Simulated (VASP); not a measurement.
Write the native input for VASP 6.6.1 that does the following.

```
Task                   : single point
Functional             : PBE
Potentials or basis    : VASP PAW PBE potentials, release 64 (Ti_sv, Ta_pv)
Cutoff                 : 500 eV
k mesh                 : 6 × 6 × 6
Occupations            : gaussian, width 0.1 eV
Spin                   : no spin polarisation
Dipole correction      : no
Further INCAR settings : ALGO = Normal; EDIFF = 1e-06; NBANDS = 24
```

The structure of Ta2Ti lies in POSCAR:

```
Ta2Ti
1.0
    4.7885417918     -0.0000000034      0.0000000000
   -2.3942708929      4.1469988405      0.0000000000
    0.0000000000      0.0000000000      2.7658152853
Ti Ta
1 2
Direct
    0.0000000000      0.0000000000      0.0000000000
    0.3333333333      0.6666666667      0.5000000000
    0.6666666667      0.3333333333      0.5000000000
```

The cell was generated, and may not be a known phase.

These files were run (other wordings do the same):

INCAR

```
SYSTEM = Ta2Ti
PREC = Accurate
ENCUT = 500
EDIFF = 1E-6
ISMEAR = 0
SIGMA = 0.1
LREAL = .False.
LASPH = .True.
NELM = 120
ALGO = Normal
ISIF = 2
LWAVE = .False.
LCHARG = .False.
GGA = PE
NBANDS = 24
GGA_COMPAT = .False.
```

KPOINTS

```
Automatic mesh
0
Gamma
  6 6 6
  0 0 0
```

Potentials or basis: VASP PAW PBE potentials, release 64 (Ti_sv, Ta_pv).

Run with:

```console
$ cat potpaw_PBE.64/Ti_sv/POTCAR potpaw_PBE.64/Ta_pv/POTCAR > POTCAR
$ mpirun -np 1 vasp_std > vasp.out
```

Results of the run:

The pressure is 0.1 GPa and the band gap on the k mesh is zero (bands 17 and 18 overlap by 1.28 eV).

Caveat: the k points lie up to 0.38 Å⁻¹ apart, too coarse for converged energies and pressures of a metal; spin-orbit coupling is left out, which moves the levels of the heavy elements.

Run time: 26 s on 1 thread of Intel Xeon 8481C, with other jobs on the host, peak memory 0.18 GiB.
